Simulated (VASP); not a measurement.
A run of VASP 6.6.1 is set up as follows.

Contents of INCAR:

```
SYSTEM = CuO
ALGO     = Normal         ! electronic algorithm
EDIFF    = 1E-8           ! SCF threshold, eV
ENCUT    = 520            ! plane-wave cutoff, eV
GGA      = PE             ! functional
ISIF     = 2              ! what is computed and relaxed
ISMEAR   = -1             ! smearing method
LASPH    = .TRUE.         ! aspherical terms in the spheres
LCHARG   = .FALSE.        ! write CHGCAR
LEFG     = .TRUE.       
LREAL    = .FALSE.        ! projectors in reciprocal space
LWAVE    = .FALSE.        ! write WAVECAR
NBANDS   = 16             ! bands
NELM     = 60             ! most SCF steps
PREC     = Accurate       ! precision mode
SIGMA    = 0.08           ! smearing width, eV
```

Contents of KPOINTS:

```
k-points
0
G
  24 24 24
  0 0 0
```

The input POSCAR:

```
CuO
1.0
    0.0000000000      2.1225350073      2.1225350073
    2.1225350073      0.0000000000      2.1225350073
    2.1225350073      2.1225350073      0.0000000000
Cu O
1 1
Direct
    0.0000000000      0.0000000000      0.0000000000
    0.5000000000      0.5000000000      0.5000000000
```

Potentials or basis: VASP PAW PBE potentials, release 64 (Cu, O).

Launch:

```console
$ cat potpaw_PBE.64/Cu/POTCAR potpaw_PBE.64/O/POTCAR > POTCAR
$ mpirun -np 1 vasp_std > vasp.out
```

What does it give for the pressure?

0.3 GPa.

Caveat: without QUAD_EFG the Cq values of the log hold for a quadrupole moment of 1 mb, not for the nuclei; an odd number of electrons without spin polarisation forces a metal; a magnetic or distorted state may lie lower.

Timing: the VASP run behind this (2 atoms in its input) took 88 s of wall time on one MPI rank of AMD EPYC 9R45 (Zen 5). The host was shared, so the time is rough.
